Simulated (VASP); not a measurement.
Wanted: the native input for a VASP 6.6.1 run.

```
Task                   : relaxation of cell and atoms
Functional             : PBE
Potentials or basis    : VASP PAW PBE potentials, release 64 (Rb_sv)
Cutoff                 : 600 eV
k mesh                 : 12 × 12 × 10
Occupations            : gaussian, width 0.1 eV
Spin                   : no spin polarisation
Dipole correction      : no
Further INCAR settings : ALGO = Fast; EDIFF = 1e-07; IBRION = 2; EDIFFG = -0.01; NSW = 100; ISIF = 3
```

The structure of Rb lies in POSCAR:

```
Rb
1.0
    2.4771753970     -6.9446330958      0.0000000000
    2.4771753970      6.9446330958      0.0000000000
    0.0000000000      0.0000000000      5.4156179370
Rb
2
Direct
    0.8670000000      0.1330000000      0.2500000000
    0.1330000000      0.8670000000      0.7500000000
```

These files were run (other wordings do the same):

INCAR

```
SYSTEM = Rb
PREC = Accurate
ENCUT = 600
EDIFF = 1E-7
ISMEAR = 0
SIGMA = 0.1
LREAL = .FALSE.
LASPH = .TRUE.
NELM = 100
ALGO = Fast
ISIF = 3
LWAVE = .FALSE.
LCHARG = .FALSE.
GGA = PE
IBRION = 2
NSW = 100
EDIFFG = -0.01
KPAR = 2
```

KPOINTS

```
regular mesh
0
G
  12 12 10
  0 0 0
```

Potentials or basis: VASP PAW PBE potentials, release 64 (Rb_sv).

Launch:

```console
$ cat potpaw_PBE.64/Rb_sv/POTCAR > POTCAR
$ mpirun -np 2 vasp_std > vasp.out
```

Results of the run:

```yaml
Relaxed_volume: 94.48 Å³/atom
Relaxed_cell: a = 8.346 Å, b = 8.346 Å, c = 4.940 Å, α = 90.00°, β = 90.00°, γ = 146.69°
Space_group_after_relaxing_to_0.1_Å: Cmcm (No. 63)
Energy_gained_by_relaxing: 15.1 meV/atom
Ionic_steps: 15
Pressure_after_relaxing: 0.0 GPa
Largest_force_after_relaxing: 0.005 eV/Å
Band_gap_on_the_k_mesh: zero (bands 9 and 10 overlap by 2.09 eV)
```

Wall time 76 min on 2 MPI ranks on AMD EPYC 9R45 96-Core Processor (Zen 5), with other jobs on the host, peak memory 0.91 GiB a rank.
